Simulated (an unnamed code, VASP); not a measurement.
# Ru in VASP and in the unnamed code

```xyz
4
Lattice="3.9711 0.0000 0.0000 -1.9856 3.4391 0.0000 0.0000 0.0000 5.4384" Properties=species:S:1:pos:R:3 pbc="T T T"
Ru    0.0000    2.2927    0.2105
Ru    1.9856    1.1464    2.9297
Ru    0.0000    2.2927    2.5087
Ru    1.9856    1.1464    5.2278
```

Alike in both runs: functional LDA; k mesh 12 × 12 × 8; occupations gaussian, width 0.1 eV; no spin polarisation.

The unnamed code relaxed the structure, and its values are those at the end. VASP's run is a single point on that final structure, the one shown.

```csv
,VASP,unnamed code
version,VASP 6.6.1,unnamed code
potentials or method,"VASP PAW LDA potentials, release 64 (Ru_pv)","scalar-relativistic, plane waves, PAW"
plane-wave cutoff (eV),520,420
valence electrons in the cell,56,64
```

```tsv
	VASP	unnamed code	unnamed code less VASP
gap on the k mesh at the Fermi level (eV)	none	none	-
pressure (GPa)	0.9	0.0	-0.91
rms of the force components (eV/Å)	0.040	0.003	-0.0370
```

LDA's correlation is that of Perdew and Zunger in VASP and of Perdew and Wang (1992) in the unnamed code. A gap of «none» marks a metal or a gap that the smearing closes. VASP's potentials hold 56 valence electrons a cell and the unnamed code's 64, so a difference there can come from the potentials and not from the codes.

Time and hardware:

- unnamed code: 109 s of wall time on 1 thread of an Intel Xeon at 2.5 GHz (Skylake/Cascade Lake), started by `dft run input.yaml --threads 1 --pin off --max-ram 2560MiB --backend cpu --events-out ev --progress --plain --runs-dir out`.

Each run was timed once on a host shared with other jobs, which can slow it. The unnamed code's time covers its whole relaxation, of 5 steps. The unnamed code was a development build. These times show the scale of the cost.
